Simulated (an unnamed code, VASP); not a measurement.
**Two plane-wave programs on W2O3F3**

```
CELL_PARAMETERS angstrom
-3.71630 0.00000 0.00000
0.00000 3.71630 3.71630
0.00000 3.71630 -3.71630
ATOMIC_POSITIONS crystal
W 0.00000 0.00000 0.00000
W 0.00000 0.50000 0.50000
F 0.00000 0.25000 0.75000
F 0.00000 0.25000 0.25000
F 0.50000 0.00000 0.00000
O 0.00000 0.75000 0.25000
O 0.00000 0.75000 0.75000
O 0.50000 0.50000 0.50000
```

Alike in both runs: task relaxation of cell and atoms; functional PBE; k mesh 6 × 4 × 4; occupations gaussian, width 0.1 eV; no spin polarisation.

|  | VASP | unnamed code |
| --- | --- | --- |
| version | VASP 6.6.1 | unnamed code |
| potentials or method | VASP PAW PBE potentials, release 64 (W_sv, F, O), cutoff 600 eV | scalar-relativistic, plane waves, PAW |
| valence electrons in the cell | 67 | 67 |

|  | VASP | unnamed code | unnamed code less VASP |
| --- | --- | --- | --- |
| gap on the k mesh at the Fermi level, each at its own relaxed structure (eV) | none | none | - |
| relaxed volume (Å³/atom) | 15.28 | 15.13 | -0.150 |
| relaxed cell length with the largest relative difference (Å) | 5.574 | 5.552 | -0.0212 |

A gap of «none» marks a metal or a gap that the smearing closes.

Spin-orbit coupling is off throughout. Noted on VASP's run: the volume moved by over 15 %.

How long it took:

|  | VASP | unnamed code |
| --- | --- | --- |
| wall time | not given | 32 s |
| run on | 1 core | 4 threads |
| processor | Intel Xeon 8259CL | Intel Xeon Platinum 8488C (Sapphire Rapids) |
| launch command | `mpirun -np 1 vasp_std > vasp.out` | `dft run input.yaml --threads 4 --pin off --max-ram 6144MiB --backend cpu --events-out ev --progress --plain --runs-dir out` |

Each time is that of a single run on a shared host, so it is rough. The unnamed code's time covers its whole relaxation, of 8 steps. The unnamed code was a development build. These times show the scale of the cost.
